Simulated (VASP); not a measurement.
# Y (P6_3/mmc) in VASP: single point with PBE

Aim: the single point of Y with PBE.

All numbers are computed with VASP 6.6.1; they aren't measurements. Logs are shortened: lines on timing, memory, paths and dates and some standing lists are left out, and cuts for length are marked.

## 1. The cell of the first run

It takes space group P6_3/mmc (No. 194, hexagonal). The conventional cell has a = 3.656 Å, b = 3.656 Å, c = 5.675 Å, α = 90.00°, β = 90.00°, γ = 120.00°. Within 4.6 Å of Y (site symmetry -6m2) lie 12 Y at 3.54 to 3.66 Å.

## 2. Single point, PBE

File INCAR:

```
SYSTEM = Y
PREC = Accurate
ENCUT = 500
EDIFF = 1E-6
ISMEAR = 0
SIGMA = 0.1
LREAL = .False.
LASPH = .True.
NELM = 120
ALGO = Normal
ISIF = 2
LWAVE = .False.
LCHARG = .False.
GGA = PE
NBANDS = 18
GGA_COMPAT = .False.
```

File KPOINTS:

```
Automatic mesh
0
Gamma
  15 15 8
  0 0 0
```

File POSCAR:

```
Y
1.0
    3.6562837603      0.0000000000      0.0000000000
   -1.8281418801      3.1664346199      0.0000000000
    0.0000000000      0.0000000000      5.6749978262
Y
2
Direct
    0.3333333333      0.6666666667      0.2500000000
    0.6666666667      0.3333333333      0.7500000000
```

Potentials or basis: VASP PAW PBE potentials, release 64 (Y_sv).

Run with:

```console
$ cat potpaw_PBE.64/Y_sv/POTCAR > POTCAR
$ mpirun -np 1 vasp_std > vasp.out
```

OUTCAR:

```text
SYSTEM = Y
   PREC = Accurate
   ENCUT = 500
   EDIFF = 1E-6
   ISMEAR = 0
   LREAL = .False.
   LASPH = .True.
   NELM = 120
   ISIF = 2
   GGA = PE

 ion  position               nearest neighbor table
   1  0.333  0.667  0.250-   2 3.54   2 3.54   2 3.54   2 3.54   2 3.54   2 3.54
   2  0.667  0.333  0.750-   1 3.54   1 3.54   1 3.54   1 3.54   1 3.54   1 3.54

  LATTYP: Found a hexagonal cell.
 ALAT       =     3.6562837603
 C/A-ratio  =     1.5521218259

  Lattice vectors:

 A1 = (   3.6562837603,   0.0000000000,   0.0000000000)
 A2 = (  -1.8281418801,   3.1664346199,   0.0000000000)
 A3 = (   0.0000000000,   0.0000000000,   5.6749978262)

Analysis of symmetry for initial positions (statically):
=====================================================================
 Subroutine PRICEL returns:
 Original cell was already a primitive cell.

 Routine SETGRP: Setting up the symmetry group for a
 hexagonal supercell.

 Subroutine GETGRP returns: Found 24 space group operations
 (whereof 12 operations were pure point group operations)
 out of a pool of 24 trial point group operations.

The static configuration has the point symmetry D_3d.
 The point group associated with its full space group is D_6h.

Analysis of symmetry for dynamics (positions and initial velocities):
=====================================================================
 Subroutine PRICEL returns:
 Original cell was already a primitive cell.

 Routine SETGRP: Setting up the symmetry group for a
 hexagonal supercell.

 Subroutine GETGRP returns: Found 24 space group operations
 (whereof 12 operations were pure point group operations)
 out of a pool of 24 trial point group operations.

The dynamic configuration has the point symmetry D_3d.
 The point group associated with its full space group is D_6h.

 Subroutine INISYM returns: Found 24 space group operations
 (whereof 12 operations are pure point group operations),
 and found     1 'primitive' translations

----------------------------------------------------------------------------------------

                                     Primitive cell

  volume of cell :      65.7016

  direct lattice vectors                    reciprocal lattice vectors
     3.656283760  0.000000000  0.000000000     0.273501748  0.157906308  0.000000000
    -1.828141880  3.166434620  0.000000000     0.000000000  0.315812616  0.000000000
     0.000000000  0.000000000  5.674997826     0.000000000  0.000000000  0.176211521

  length of vectors
     3.656283760  3.656283760  5.674997826     0.315812616  0.315812616  0.176211521

  position of ions in fractional coordinates (direct lattice)
     0.333333333  0.666666667  0.250000000
     0.666666667  0.333333333  0.750000000

  ion indices of the primitive-cell ions
   primitive index   ion index
                 1           1
                 2           2

----------------------------------------------------------------------------------------

 KPOINTS: Automatic mesh

Automatic generation of k-mesh.
 Grid dimensions read from file:
 generate k-points for:   15   15    8

 Generating k-lattice:

  Cartesian coordinates                     Fractional coordinates (reciprocal lattice)
     0.018233450  0.010527087  0.000000000     0.066666667  0.000000000  0.000000000
     0.000000000  0.021054174  0.000000000     0.000000000  0.066666667  0.000000000
     0.000000000  0.000000000  0.022026440     0.000000000  0.000000000  0.125000000

  Length of vectors
     0.021054174  0.021054174  0.022026440

  Shift w.r.t. Gamma in fractional coordinates (k-lattice)
     0.000000000  0.000000000  0.000000000

 Subroutine IBZKPT returns following result:
 ===========================================

 Found    135 irreducible k-points:

 Following reciprocal coordinates:
            Coordinates               Weight
  0.000000  0.000000  0.000000      1.000000
  0.066667  0.000000  0.000000      6.000000
  0.133333  0.000000  0.000000      6.000000
  0.200000  0.000000  0.000000      6.000000
  0.266667  0.000000  0.000000      6.000000
  0.333333  0.000000  0.000000      6.000000
[... 16 lines left out ...]
  0.333333  0.200000  0.000000     12.000000
  0.400000  0.200000  0.000000      6.000000
 [... further k-points ...]
   k-points           NKPTS =    135   k-points in BZ     NKDIM =    135   number of bands    NBANDS=     18
   number of dos      NEDOS =    301   number of ions     NIONS =      2
   total plane-waves  NPLWV =  32928
   dimension x,y,z NGX =    28 NGY =   28 NGZ =   42
   dimension x,y,z NGXF=    56 NGYF=   56 NGZF=   84
   ions per type =               2
   NGX,Y,Z   is equivalent  to a cutoff of  12.73, 12.73, 12.30 a.u.
   NGXF,Y,Z  is equivalent  to a cutoff of  25.46, 25.46, 24.61 a.u.
 SYSTEM =  Y
   PREC   = accura    normal or accurate (medium, high low for compatibility)
   ISTART =      0    job   : 0-new  1-cont  2-samecut
   ICHARG =      2    charge: 1-file 2-atom 10-const
   ISPIN  =      1    spin polarized calculation?
   LNONCOLLINEAR =      F non collinear calculations
   LSORBIT =      F    spin-orbit coupling
   LASPH  =      T    aspherical Exc in radial PAW
   ENCUT  =  500.0 eV  36.75 Ry    6.06 a.u.   6.67  6.67 10.35*2*pi/ulx,y,z
   NELM   =    120;   NELMIN=  2; NELMDL= -5     # of ELM steps
   EDIFF  = 0.1E-05   stopping-criterion for ELM
   LREAL  =      F    real-space projection
[... 7 lines left out ...]
   TEBEG  =    0.0;   TEEND  =   0.0 temperature during run
   PSTRESS=    0.0 pullay stress
   NELECT =      22.0000    total number of electrons
   NUPDOWN=      -1.0000    fix difference up-down
   EMIN   =  10.00;   EMAX   =-10.00  energy-range for DOS
   EFERMI =   0.00;   METHOD = LEGACY
   ISMEAR =     0;   SIGMA  =   0.10  broadening in eV -4-tet -1-fermi 0-gaus
   EFERMI_NEDOS =   21; number of points for ismear=-14 and -15
   IALGO  =     38    algorithm
   IMIX   =      4    mixing-type and parameters
     AMIX     =   0.40;   BMIX     =  1.00
     AMIX_MAG =   1.60;   BMIX_MAG =  1.00
  volume/ion in A,a.u.               =      32.85       221.69
  Fermi-wavevector in a.u.,A,eV,Ry     =   1.136816  2.148272 17.583512  1.292352
  Thomas-Fermi vector in A             =   2.273522
   LORBIT       =      0    0 simple, 1 ext, 2 COOP (PROOUT), +10 PAW based schemes
   GGA     = PE    functional components
   LHFCALC =     F    Hartree Fock is set to
   AEXX    =    0.0000 exact exchange contribution
   IVDW    =     0    specifies the selected vdW correction
   LEPSILON=     F    determine dielectric tensor
   LRPA    =     F    only Hartree local field effects (RPA)
 non-spin polarized calculation
 Gauss-broadening in eV      SIGMA  =   0.10
  energy-cutoff  :      500.00
  volume of cell :       65.70
 maximum number of plane-waves:      1701
 NGX is ok and might be reduce to    28

 number of electron      22.0000000 magnetization

 Free energy of the ion-electron system (eV)
  ---------------------------------------------------
  ext. energy  EPLUGINS =         0.00000000
  ---------------------------------------------------
  free energy    TOTEN  =       -12.87633486 eV

  energy without entropy =      -12.85809522  energy(sigma->0) =      -12.86721504

 E-fermi :   2.9929     XC(G=0):  -9.4259

 val. band max:        2.9904774165   @ k =   0.3333   0.2667   0.3750
 cond. band min:       3.0147997914   @ k =   0.2000   0.0667   0.0000
 fundamental gap:      0.0243223749
 Fermi energy:         2.9928631869

 k-point     1 :       0.0000    0.0000    0.0000
  band No.  band energies     occupation
      1     -39.6925      2.00000
      2     -39.6163      2.00000
      3     -19.9728      2.00000
      4     -19.4995      2.00000
      5     -19.4995      2.00000
      6     -19.4054      2.00000
[... 10 lines left out ...]
     17       5.7272      0.00000
     18       5.7272      0.00000

 k-point     2 :       0.0667    0.0000    0.0000
  band No.  band energies     occupation
      1     -39.6903      2.00000
      2     -39.6156      2.00000
      3     -19.9649      2.00000
      4     -19.5149      2.00000
      5     -19.5049      2.00000
      6     -19.4218      2.00000
[... 10 lines left out ...]
     17       5.6005      0.00000
     18       5.6359      0.00000

 k-point     3 :       0.1333    0.0000    0.0000
  band No.  band energies     occupation
      1     -39.6841      2.00000
      2     -39.6137      2.00000
      3     -19.9418      2.00000
      4     -19.5588      2.00000
      5     -19.5200      2.00000
      6     -19.4675      2.00000
[... 10 lines left out ...]
     17       5.6027      0.00000
     18       5.6778      0.00000

 k-point     4 :       0.2000    0.0000    0.0000
  band No.  band energies     occupation
      1     -39.6746      2.00000
      2     -39.6112      2.00000
      3     -19.9055      2.00000
      4     -19.6236      2.00000
      5     -19.5413      2.00000
      6     -19.5330      2.00000
[... 375 lines left out ...]
      4     -19.7459      2.00000
      5     -19.7312      2.00000
      6     -19.6168      2.00000
[... 10 lines left out ...]
     17       7.4582      0.00000
     18       8.2204      0.00000

 k-point    23 :       0.3333    0.2000    0.0000
  band No.  band energies     occupation
      1     -39.6299      2.00000
      2     -39.6094      2.00000
      3     -19.8135      2.00000
      4     -19.7287      2.00000
      5     -19.7013      2.00000
      6     -19.6546      2.00000
[... 10 lines left out ...]
     17       7.7760      0.00000
     18       8.2200      0.00000

 k-point    24 :       0.4000    0.2000    0.0000
  band No.  band energies     occupation
      1     -39.6263      2.00000
      2     -39.6108      2.00000
      3     -19.8253      2.00000
      4     -19.7216      2.00000
      5     -19.6795      2.00000
      6     -19.6745      2.00000
[... 10 lines left out ...]
     17       7.9201      0.00000
     18       8.2204      0.00000

 [... further k-points ...]

------------------------ aborting loop because EDIFF is reached ----------------------------------------

  FORCE on cell =-STRESS in cart. coord.  units (eV):
  Direction    XX          YY          ZZ          XY          YZ          ZX
  --------------------------------------------------------------------------------------
  -------------------------------------------------------------------------------------
  Total       -0.0456423     -0.0456423     -0.0468488     -0.0000000      0.0000000     -0.0000000
  in kB       -1.1130179     -1.1130179     -1.1424382     -0.0000000      0.0000000     -0.0000000
  external PRESSURE =      -1.1228247 kB  Pullay stress =       0.0000000 kB

 VOLUME and BASIS-vectors are now :
 -----------------------------------------------------------------------------
  energy-cutoff  :      500.00
  volume of cell :       65.70
      direct lattice vectors                 reciprocal lattice vectors
     3.656283760  0.000000000  0.000000000     0.273501748  0.157906308  0.000000000
    -1.828141880  3.166434620  0.000000000     0.000000000  0.315812616  0.000000000
     0.000000000  0.000000000  5.674997826     0.000000000  0.000000000  0.176211521

 POSITION                                       TOTAL-FORCE (eV/Angst)
 -----------------------------------------------------------------------------------
     -0.00000      2.11096      1.41875         0.000000     -0.000000      0.000000
      1.82814      1.05548      4.25625        -0.000000      0.000000      0.000000
 -----------------------------------------------------------------------------------
    total drift:                               -0.000000      0.000000     -0.000000

  FREE ENERGIE OF THE ION-ELECTRON SYSTEM (eV)
  ---------------------------------------------------
  free  energy   TOTEN  =       -12.8763348554 eV

  energy  without entropy=      -12.8580952228  energy(sigma->0) =      -12.86721504
```

It took 2.7 min on 1 thread of Intel Xeon (Emerald Rapids), shared host; peak memory 0.28 GiB.

Results:

| Quantity | Value |
| --- | --- |
| Free energy | -12.8763 eV |
| Pressure | -0.1 GPa |
| Band gap on the k mesh | zero (bands 11 and 12 overlap by 1.47 eV) |

Levels at points of the mesh, in eV from the Fermi level:
| k point | band 9 | band 10 | band 11 | band 12 | band 13 | band 14 |
| --- | --- | --- | --- | --- | --- | --- |
| (0.00, 0.00, 0.00) | -4.68 | -1.84 | 0.96 | 1.74 | 1.74 | 2.13 |
| (0.00, 0.00, 0.50) | -3.22 | -3.22 | 1.00 | 1.00 | 1.64 | 1.64 |

The gap in the log of VASP goes by the Fermi energy; the results here count the filled bands.